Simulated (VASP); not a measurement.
# Na3Cl in VASP: further runs, part 2 of 2

VASP 6.6.1. The steps go on from the part before.

## (3) Single point, r2SCAN (strained)

POSCAR

```
Na3Cl
1.0
    3.4956553533      0.0000000000      0.0000000000
    0.0000000000      3.4956553533      0.0000000000
    0.0000000000      0.0000000000      8.9428877741
Na Cl
3 1
Direct
    0.0000000000      0.0000000000      0.5000000000
    0.5000000000      0.5000000000      0.8167228728
    0.5000000000      0.5000000000      0.1832771272
    0.0000000000      0.0000000000      0.0000000000
```

INCAR.step1

```
SYSTEM = Na3Cl
  PREC = Accurate
  ENCUT = 520
  ISMEAR = 0
  SIGMA = 0.1
  LREAL = .False.
  LASPH = .True.
  NELM = 100
  NBANDS = 22
  GGA = PE
  ALGO = Normal
  EDIFF = 1E-4
  LWAVE = .True.
  LCHARG = .False.
```

INCAR.step2

```
SYSTEM = Na3Cl
  PREC = Accurate
  ENCUT = 520
  EDIFF = 1E-7
  ISMEAR = 0
  SIGMA = 0.1
  LREAL = .False.
  LASPH = .True.
  NELM = 100
  ALGO = Normal
  ISIF = 2
  LWAVE = .False.
  LCHARG = .True.
  METAGGA = R2SCAN
  LMIXTAU = .True.
  LELF = .True.
  LVHAR = .True.
  NBANDS = 22
  ISTART = 1
```

KPOINTS

```
Automatic mesh
0
Gamma
  12 12 6
  0 0 0
```

Potentials or basis: VASP PAW PBE potentials, release 64 (Na_pv, Cl).

Started as:

```sh
> cat potpaw_PBE.64/Na_pv/POTCAR potpaw_PBE.64/Cl/POTCAR > POTCAR
> cp INCAR.step1 INCAR
> mpirun -np 1 vasp_std > vasp.out
> cp INCAR.step2 INCAR
> mpirun -np 1 vasp_std > vasp.out
```

OUTCAR:

```text
SYSTEM = Na3Cl
   PREC = Accurate
   ENCUT = 520
   EDIFF = 1E-7
   ISMEAR = 0
   LREAL = .False.
   LASPH = .True.
   NELM = 100
   ISIF = 2
   METAGGA = R2SCAN
   ISTART = 1

 ion  position               nearest neighbor table
   1  0.000  0.000  0.500-
   2  0.500  0.500  0.817-
   3  0.500  0.500  0.183-
   4  0.000  0.000  0.000-

  LATTYP: Found a simple tetragonal cell.
 ALAT       =     3.4956553533
 C/A-ratio  =     2.5582864643

  Lattice vectors:

 A1 = (   3.4956553533,   0.0000000000,   0.0000000000)
 A2 = (   0.0000000000,   3.4956553533,   0.0000000000)
 A3 = (   0.0000000000,   0.0000000000,   8.9428877741)

Analysis of symmetry for initial positions (statically):
=====================================================================
 Subroutine PRICEL returns:
 Original cell was already a primitive cell.

 Routine SETGRP: Setting up the symmetry group for a
 simple tetragonal supercell.

 Subroutine GETGRP returns: Found 16 space group operations
 (whereof 16 operations were pure point group operations)
 out of a pool of 16 trial point group operations.

The static configuration has the point symmetry D_4h.

Analysis of symmetry for dynamics (positions and initial velocities):
=====================================================================
 Subroutine PRICEL returns:
 Original cell was already a primitive cell.

 Routine SETGRP: Setting up the symmetry group for a
 simple tetragonal supercell.

 Subroutine GETGRP returns: Found 16 space group operations
 (whereof 16 operations were pure point group operations)
 out of a pool of 16 trial point group operations.

The dynamic configuration has the point symmetry D_4h.

 Subroutine INISYM returns: Found 16 space group operations
 (whereof 16 operations are pure point group operations),
 and found     1 'primitive' translations

----------------------------------------------------------------------------------------

                                     Primitive cell

  volume of cell :     109.2786

  direct lattice vectors                    reciprocal lattice vectors
     3.495655353  0.000000000  0.000000000     0.286069392  0.000000000  0.000000000
     0.000000000  3.495655353  0.000000000     0.000000000  0.286069392  0.000000000
     0.000000000  0.000000000  8.942887774     0.000000000  0.000000000  0.111820703

  length of vectors
     3.495655353  3.495655353  8.942887774     0.286069392  0.286069392  0.111820703

  position of ions in fractional coordinates (direct lattice)
     0.000000000  0.000000000  0.500000000
     0.500000000  0.500000000  0.816722873
     0.500000000  0.500000000  0.183277127
     0.000000000  0.000000000  0.000000000

  ion indices of the primitive-cell ions
   primitive index   ion index
                 1           1
                 2           2
                 3           3
                 4           4

----------------------------------------------------------------------------------------

 KPOINTS: Automatic mesh

Automatic generation of k-mesh.
 Grid dimensions read from file:
 generate k-points for:   12   12    6

 Generating k-lattice:

  Cartesian coordinates                     Fractional coordinates (reciprocal lattice)
     0.023839116  0.000000000  0.000000000     0.083333333  0.000000000  0.000000000
     0.000000000  0.023839116  0.000000000     0.000000000  0.083333333  0.000000000
     0.000000000  0.000000000  0.018636784     0.000000000  0.000000000  0.166666667

  Length of vectors
     0.023839116  0.023839116  0.018636784

  Shift w.r.t. Gamma in fractional coordinates (k-lattice)
     0.000000000  0.000000000  0.000000000

 Subroutine IBZKPT returns following result:
 ===========================================

 Found    112 irreducible k-points:

 Following reciprocal coordinates:
            Coordinates               Weight
  0.000000  0.000000  0.000000      1.000000
  0.083333  0.000000  0.000000      4.000000
  0.166667  0.000000  0.000000      4.000000
  0.250000  0.000000  0.000000      4.000000
  0.333333  0.000000  0.000000      4.000000
  0.416667  0.000000  0.000000      4.000000
[... 16 lines left out ...]
  0.333333  0.333333  0.000000      4.000000
  0.416667  0.333333  0.000000      8.000000
 [... further k-points ...]
   k-points           NKPTS =    112   k-points in BZ     NKDIM =    112   number of bands    NBANDS=     22
   number of dos      NEDOS =    301   number of ions     NIONS =      4
   total plane-waves  NPLWV =  54880
   dimension x,y,z NGX =    28 NGY =   28 NGZ =   70
   dimension x,y,z NGXF=    56 NGYF=   56 NGZF=  140
   ions per type =               3   1
   NGX,Y,Z   is equivalent  to a cutoff of  13.32, 13.32, 13.01 a.u.
   NGXF,Y,Z  is equivalent  to a cutoff of  26.63, 26.63, 26.03 a.u.
 SYSTEM =  Na3Cl
   PREC   = accura    normal or accurate (medium, high low for compatibility)
   ISTART =      1    job   : 0-new  1-cont  2-samecut
   ICHARG =      0    charge: 1-file 2-atom 10-const
   ISPIN  =      1    spin polarized calculation?
   LNONCOLLINEAR =      F non collinear calculations
   LSORBIT =      F    spin-orbit coupling
   LASPH  =      T    aspherical Exc in radial PAW
   ENCUT  =  520.0 eV  38.22 Ry    6.18 a.u.   6.50  6.50 16.63*2*pi/ulx,y,z
   NELM   =    100;   NELMIN=  2; NELMDL=  0     # of ELM steps
   EDIFF  = 0.1E-06   stopping-criterion for ELM
   LREAL  =      F    real-space projection
   EDIFFG = 0.1E-05   stopping-criterion for IOM
   NSW    =      0    number of steps for IOM
   IBRION =     -1    ionic relax: 0-MD 1-quasi-New 2-CG
   NFREE  =      0    steps in history (QN), initial steepest desc. (CG)
   ISIF   =      2    stress and relaxation
   ISYM   =      2    0-nonsym 1-usesym 2-fastsym
   POTIM  = 0.5000    time-step for ionic-motion
   TEBEG  =    0.0;   TEEND  =   0.0 temperature during run
   PSTRESS=    0.0 pullay stress
   NELECT =      28.0000    total number of electrons
   NUPDOWN=      -1.0000    fix difference up-down
   EMIN   =  10.00;   EMAX   =-10.00  energy-range for DOS
   EFERMI =   0.00;   METHOD = LEGACY
   ISMEAR =     0;   SIGMA  =   0.10  broadening in eV -4-tet -1-fermi 0-gaus
   EFERMI_NEDOS =   21; number of points for ismear=-14 and -15
   IALGO  =     38    algorithm
   IMIX   =      4    mixing-type and parameters
     AMIX     =   0.40;   BMIX     =  1.00
     AMIX_MAG =   1.60;   BMIX_MAG =  1.00
  volume/ion in A,a.u.               =      27.32       184.36
  Fermi-wavevector in a.u.,A,eV,Ry     =   1.039798  1.964934 14.710359  1.081181
  Thomas-Fermi vector in A             =   2.174345
   LORBIT       =      0    0 simple, 1 ext, 2 COOP (PROOUT), +10 PAW based schemes
   METAGGA = R2SCAN    functional components
   LHFCALC =     F    Hartree Fock is set to
   AEXX    =    0.0000 exact exchange contribution
   IVDW    =     0    specifies the selected vdW correction
   LEPSILON=     F    determine dielectric tensor
   LRPA    =     F    only Hartree local field effects (RPA)
 non-spin polarized calculation
 Gauss-broadening in eV      SIGMA  =   0.10
  energy-cutoff  :      520.00
  volume of cell :      109.28
 maximum number of plane-waves:      2986
 NGX is ok and might be reduce to    28

 number of electron      27.9999973 magnetization

 Free energy of the ion-electron system (eV)
  ---------------------------------------------------
  ext. energy  EPLUGINS =         0.00000000
  ---------------------------------------------------
  free energy    TOTEN  =       -20.28224227 eV

  energy without entropy =      -20.27487736  energy(sigma->0) =      -20.27855982

 E-fermi :   2.1539     XC(G=0):  -7.8660

 val. band max:        2.1422821458   @ k =   0.4167   0.2500   0.0000
 cond. band min:       2.1550681237   @ k =   0.1667   0.1667   0.0000
 fundamental gap:      0.0127859779
 Fermi energy:         2.1539297897

 k-point     1 :       0.0000    0.0000    0.0000
  band No.  band energies     occupation
      1     -24.5108      2.00000
      2     -24.4878      2.00000
      3     -24.4878      2.00000
      4     -24.4842      2.00000
      5     -24.4842      2.00000
      6     -24.4745      2.00000
[... 574 lines left out ...]
      6     -24.4682      2.00000
[... 14 lines left out ...]
     21       8.4437      0.00000
     22       8.7998      0.00000

 [... further k-points ...]

------------------------ aborting loop because EDIFF is reached ----------------------------------------

  FORCE on cell =-STRESS in cart. coord.  units (eV):
  Direction    XX          YY          ZZ          XY          YZ          ZX
  --------------------------------------------------------------------------------------
  -------------------------------------------------------------------------------------
  Total        0.2341788      0.2341788      1.1225098      0.0000000      0.0000000      0.0000000
  in kB        3.4333901      3.4333901     16.4575711      0.0000000      0.0000000      0.0000000
  external PRESSURE =       7.7747837 kB  Pullay stress =       0.0000000 kB

 VOLUME and BASIS-vectors are now :
 -----------------------------------------------------------------------------
  energy-cutoff  :      520.00
  volume of cell :      109.28
      direct lattice vectors                 reciprocal lattice vectors
     3.495655353  0.000000000  0.000000000     0.286069392  0.000000000  0.000000000
     0.000000000  3.495655353  0.000000000     0.000000000  0.286069392  0.000000000
     0.000000000  0.000000000  8.942887774     0.000000000  0.000000000  0.111820703

 POSITION                                       TOTAL-FORCE (eV/Angst)
 -----------------------------------------------------------------------------------
      0.00000      0.00000      4.47144         0.000000      0.000000      0.000000
      1.74783      1.74783      7.30386         0.000000     -0.000000      0.071117
      1.74783      1.74783      1.63903         0.000000      0.000000     -0.071117
      0.00000      0.00000      0.00000         0.000000      0.000000      0.000000
 -----------------------------------------------------------------------------------
    total drift:                                0.000000      0.000000      0.000000

  FREE ENERGIE OF THE ION-ELECTRON SYSTEM (eV)
  ---------------------------------------------------
  free  energy   TOTEN  =       -20.2822422679 eV

  energy  without entropy=      -20.2748773649  energy(sigma->0) =      -20.27855982
```

Run time: 12 min. Hardware: 1 thread of AMD EPYC 9R45 (Zen 5), shared host; peak memory 0.34 GiB.

What came out:

```
Free energy            : -20.2822 eV
Pressure               : 0.8 GPa
Largest force          : 0.071 eV/Å
Band gap on the k mesh : zero (bands 14 and 15 overlap by 4.05 eV)
```

Forces in eV/Å, atoms in the order of the input:
```
Na   0.000  0.000  0.000
Na   0.000  0.000  0.071
Na   0.000  0.000 -0.071
Cl   0.000  0.000  0.000
```

Caveat: the cell differs from its parent crystal (strained); the PAW data sets were made with another functional, which shifts forces and pressure a little.
